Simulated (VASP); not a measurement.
# As (Cmce) in VASP: further runs

As is run at these levels: PBEsol; tasks: single point.

All numbers are computed with VASP 6.6.1; they aren't measurements. Logs are shortened: lines on timing, memory, paths and dates and some standing lists are left out, and cuts for length are marked.

### 1 The cell of the first run

Symmetry: Cmce, No. 64, orthorhombic system. Conventional cell: a = 3.650 Å, b = 11.000 Å, c = 4.470 Å, α = 90.00°, β = 90.00°, γ = 90.00°. Within 3.4 Å of As (site symmetry m) lie 5 As at 2.48 to 3.32 Å.

### 2 Single point, PBEsol

The input, INCAR:

```
PREC = Accurate ; ENCUT = 500
EDIFF = 1E-6 ; ISMEAR = 0
SIGMA = 0.1 ; LREAL = False
LASPH = True ; NELM = 120
ALGO = Normal ; ISIF = 2
LWAVE = False ; LCHARG = True
GGA = PS ; LELF = True
LVHAR = True ; NBANDS = 18
GGA_COMPAT = False
```

The input, KPOINTS:

```
regular mesh
0
Gamma
  6 6 4
```

The input, POSCAR:

```
As
1.0
    1.8250000000     -5.5000000000      0.0000000000
    1.8250000000      5.5000000000      0.0000000000
    0.0000000000      0.0000000000      4.4700000000
As
4
Direct
    0.1100000000      0.8900000000      0.9400000000
    0.6100000000      0.3900000000      0.5600000000
    0.8900000000      0.1100000000      0.0600000000
    0.3900000000      0.6100000000      0.4400000000
```

Potentials or basis: VASP PAW PBE potentials, release 64 (As).

Command:

```
> cat potpaw_PBE.64/As/POTCAR > POTCAR
> mpirun -np 1 vasp_std > vasp.out
```

OUTCAR:

```text
PREC = Accurate
   ENCUT = 500
   EDIFF = 1E-6
   ISMEAR = 0
   LREAL = False
   LASPH = True
   NELM = 120
   ISIF = 2
   GGA = PS

 ion  position               nearest neighbor table
   1  0.110  0.890  0.940-   3 2.48   2 2.49   2 2.49
   2  0.610  0.390  0.560-   4 2.48   1 2.49   1 2.49
   3  0.890  0.110  0.060-   1 2.48   4 2.49   4 2.49
   4  0.390  0.610  0.440-   2 2.48   3 2.49   3 2.49

  LATTYP: Found a base centered orthorhombic cell.
 ALAT       =     3.6500000000
 B/A-ratio  =     3.0136986301
 C/A-ratio  =     1.2246575342

  Lattice vectors:

 A1 = (   1.8250000000,  -5.5000000000,   0.0000000000)
 A2 = (   1.8250000000,   5.5000000000,   0.0000000000)
 A3 = (   0.0000000000,   0.0000000000,   4.4700000000)

Analysis of symmetry for initial positions (statically):
=====================================================================
 Subroutine PRICEL returns:
 Original cell was already a primitive cell.

 Routine SETGRP: Setting up the symmetry group for a
 base centered orthorhombic supercell.

 Subroutine GETGRP returns: Found  8 space group operations
 (whereof  4 operations were pure point group operations)
 out of a pool of  8 trial point group operations.

The static configuration has the point symmetry C_2h.
 The point group associated with its full space group is D_2h.

Analysis of symmetry for dynamics (positions and initial velocities):
=====================================================================
 Subroutine PRICEL returns:
 Original cell was already a primitive cell.

 Routine SETGRP: Setting up the symmetry group for a
 base centered orthorhombic supercell.

 Subroutine GETGRP returns: Found  8 space group operations
 (whereof  4 operations were pure point group operations)
 out of a pool of  8 trial point group operations.

The dynamic configuration has the point symmetry C_2h.
 The point group associated with its full space group is D_2h.

 Subroutine INISYM returns: Found  8 space group operations
 (whereof  4 operations are pure point group operations),
 and found     1 'primitive' translations

----------------------------------------------------------------------------------------

                                     Primitive cell

  volume of cell :      89.7353

[... 91 lines left out ...]
   NELM   =    120;   NELMIN=  2; NELMDL= -5     # of ELM steps
   EDIFF  = 0.1E-05   stopping-criterion for ELM
   LREAL  =      F    real-space projection
   EDIFFG = 0.1E-04   stopping-criterion for IOM
   NSW    =      0    number of steps for IOM
   IBRION =     -1    ionic relax: 0-MD 1-quasi-New 2-CG
   NFREE  =      0    steps in history (QN), initial steepest desc. (CG)
   ISIF   =      2    stress and relaxation
   ISYM   =      2    0-nonsym 1-usesym 2-fastsym
   POTIM  = 0.5000    time-step for ionic-motion
   TEBEG  =    0.0;   TEEND  =   0.0 temperature during run
   PSTRESS=    0.0 pullay stress
   NELECT =      20.0000    total number of electrons
   NUPDOWN=      -1.0000    fix difference up-down
   EMIN   =  10.00;   EMAX   =-10.00  energy-range for DOS
   EFERMI =   0.00;   METHOD = LEGACY
   ISMEAR =     0;   SIGMA  =   0.10  broadening in eV -4-tet -1-fermi 0-gaus
   EFERMI_NEDOS =   21; number of points for ismear=-14 and -15
   IALGO  =     38    algorithm
   IMIX   =      4    mixing-type and parameters
     AMIX     =   0.40;   BMIX     =  1.00
     AMIX_MAG =   1.60;   BMIX_MAG =  1.00
  volume/ion in A,a.u.               =      22.43       151.39
  Fermi-wavevector in a.u.,A,eV,Ry     =   0.992576  1.875697 13.404559  0.985207
  Thomas-Fermi vector in A             =   2.124398
   LORBIT       =      0    0 simple, 1 ext, 2 COOP (PROOUT), +10 PAW based schemes
   GGA     = PS    functional components
   LHFCALC =     F    Hartree Fock is set to
   AEXX    =    0.0000 exact exchange contribution
   IVDW    =     0    specifies the selected vdW correction
   LEPSILON=     F    determine dielectric tensor
   LRPA    =     F    only Hartree local field effects (RPA)
 non-spin polarized calculation
 Gauss-broadening in eV      SIGMA  =   0.10
  energy-cutoff  :      500.00
  volume of cell :       89.74
 maximum number of plane-waves:      2311
   NGX = 21   NGY = 21   NGZ = 17

 number of electron      20.0000003 magnetization

 Free energy of the ion-electron system (eV)
  ---------------------------------------------------
  ext. energy  EPLUGINS =         0.00000000
  ---------------------------------------------------
  free energy    TOTEN  =       -20.25516671 eV

  energy without entropy =      -20.25441738  energy(sigma->0) =      -20.25479204

 E-fermi :   4.6106     XC(G=0):  -9.9004

 val. band max:        4.5181421758   @ k =  -0.3333   0.3333   0.0000
 cond. band min:       4.7278898794   @ k =   0.5000   0.1667   0.0000
 fundamental gap:      0.2097477036
 Fermi energy:         4.6106082836

 k-point     1 :       0.0000    0.0000    0.0000
  band No.  band energies     occupation
      1     -10.1119      2.00000
      2      -7.3289      2.00000
      3      -4.7024      2.00000
      4      -1.4014      2.00000
      5      -1.3187      2.00000
      6       0.3519      2.00000
[... 481 lines left out ...]
      5      -0.1833      2.00000
      6       1.0005      2.00000
[... 10 lines left out ...]
     17      10.7760      0.00000
     18      12.1078      0.00000

 [... further k-points ...]

------------------------ aborting loop because EDIFF is reached ----------------------------------------

  FORCE on cell =-STRESS in cart. coord.  units (eV):
  Direction    XX          YY          ZZ          XY          YZ          ZX
  --------------------------------------------------------------------------------------
  -------------------------------------------------------------------------------------
  Total        0.9220544     -0.0355787     -0.6706949      0.0000000     -0.0000000      0.0000000
  in kB       16.4628137     -0.6352403    -11.9749161      0.0000000     -0.0000000      0.0000000
  external PRESSURE =       1.2842191 kB  Pullay stress =       0.0000000 kB

 VOLUME and BASIS-vectors are now :
 -----------------------------------------------------------------------------
  energy-cutoff  :      500.00
  volume of cell :       89.74
      direct lattice vectors                 reciprocal lattice vectors
     1.825000000 -5.500000000  0.000000000     0.273972603 -0.090909091  0.000000000
     1.825000000  5.500000000  0.000000000     0.273972603  0.090909091  0.000000000
     0.000000000  0.000000000  4.470000000     0.000000000  0.000000000  0.223713647

 POSITION                                       TOTAL-FORCE (eV/Angst)
 -----------------------------------------------------------------------------------
      1.82500      4.29000      4.20180         0.000000     -0.073137     -0.035785
      1.82500     -1.21000      2.50320         0.000000     -0.073137      0.035785
      1.82500     -4.29000      0.26820         0.000000      0.073137      0.035785
      1.82500      1.21000      1.96680         0.000000      0.073137     -0.035785
 -----------------------------------------------------------------------------------
    total drift:                                0.000000      0.000000     -0.000000

  FREE ENERGIE OF THE ION-ELECTRON SYSTEM (eV)
  ---------------------------------------------------
  free  energy   TOTEN  =       -20.2551667056 eV

  energy  without entropy=      -20.2544173794  energy(sigma->0) =      -20.25479204
```

OSZICAR:

```text
N       E                     dE             d eps       ncg     rms          rms(c)
DAV:   1     0.612967468721E+02    0.61297E+02   -0.76978E+03  1404   0.899E+02
DAV:   2    -0.159320233612E+02   -0.77229E+02   -0.74104E+02  1954   0.139E+02
DAV:   3    -0.203165365349E+02   -0.43845E+01   -0.43555E+01  1680   0.340E+01
DAV:   4    -0.203480732125E+02   -0.31537E-01   -0.31521E-01  1706   0.327E+00
DAV:   5    -0.203482079894E+02   -0.13478E-03   -0.13477E-03  1656   0.231E-01    0.480E+00
DAV:   6    -0.202882102066E+02    0.59998E-01   -0.16956E-02  1576   0.669E-01    0.285E+00
DAV:   7    -0.202551481844E+02    0.33062E-01   -0.36763E-02  1500   0.100E+00    0.992E-02
DAV:   8    -0.202551415169E+02    0.66675E-05   -0.94125E-04  1540   0.167E-01    0.389E-02
DAV:   9    -0.202551674450E+02   -0.25928E-04   -0.90648E-05  1736   0.496E-02    0.167E-02
DAV:  10    -0.202551667056E+02    0.73940E-06   -0.30780E-06  1552   0.104E-02
   1 F= -.20255167E+02 E0= -.20254792E+02  d E =-.749326E-03
```

Wall time 1.7 min (1 thread of Intel Xeon 8259CL, shared host); peak memory 0.25 GiB.

What came out:

* Free energy: -20.2552 eV
* Pressure: 0.1 GPa
* Largest force: 0.081 eV/Å

Forces in eV/Å, atoms in the order of the input:
```
As   0.000 -0.073 -0.036
As   0.000 -0.073  0.036
As   0.000  0.073  0.036
As   0.000  0.073 -0.036
```

Caveat: the PAW data sets were made with another functional, which shifts forces and pressure a little.

[end of part 1 of 2]
